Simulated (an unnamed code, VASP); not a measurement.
Rb3Sb2P3: VASP beside the unnamed code

```
Rb Sb P
1.0
     7.72158    0.00000    0.00000
     0.00000    7.72158    0.00000
     0.00000    0.00000    7.72158
Rb Sb P
3 2 3
Direct
  0.50000 0.00000 0.00000
  0.00000 0.50000 0.00000
  0.00000 0.00000 0.50000
  0.50000 0.50000 0.50000
  0.00000 0.00000 0.00000
  0.00000 0.50000 0.50000
  0.50000 0.00000 0.50000
  0.50000 0.50000 0.00000
```

Alike in both runs: task relaxation of cell and atoms; functional PBE; k mesh 2 × 2 × 2; occupations gaussian, width 0.1 eV; no spin polarisation.

|  | VASP | unnamed code |
| --- | --- | --- |
| version | VASP 6.6.1 | unnamed code |
| potentials or method | VASP PAW PBE potentials, release 64 (Rb_sv, Sb, P), cutoff 600 eV | scalar-relativistic, plane waves, PAW |
| valence electrons in the cell | 52 | 72 |

|  | VASP | unnamed code | unnamed code less VASP |
| --- | --- | --- | --- |
| gap on the k mesh at the Fermi level, each at its own relaxed structure (eV) | none | none | - |
| relaxed volume (Å³/atom) | 35.32 | 35.22 | -0.091 |
| relaxed length of the cell vector where the two differ most in proportion (Å) | 6.562 | 6.556 | -0.0056 |

A gap of «none» marks a metal or a gap that the smearing closes. VASP's potentials hold 52 valence electrons a cell and the unnamed code's 72, so a difference there can come from the potentials and not from the codes.

The k mesh is coarse, so the values compare programs but aren't converged. Neither program's run includes spin-orbit coupling. Noted on VASP's run: the volume moved by over 15 %.

Cost of the runs:

|  | VASP | unnamed code |
| --- | --- | --- |
| wall time | not given | 36 s |
| run on | 1 core | 1 thread |
| processor | Intel Xeon Platinum 8375C (Ice Lake) | Arm Neoverse V2 |
| launch command | `mpirun -np 1 vasp_std > vasp.out` | `dft run input.yaml --threads 1 --pin off --max-ram 2048MiB --backend cpu --events-out ev --progress --plain --runs-dir out` |

Each time is that of a single run on a shared host, so it is rough. The unnamed code's time covers its whole relaxation, of 7 steps. The unnamed code was a development build. These times show the scale of the cost.
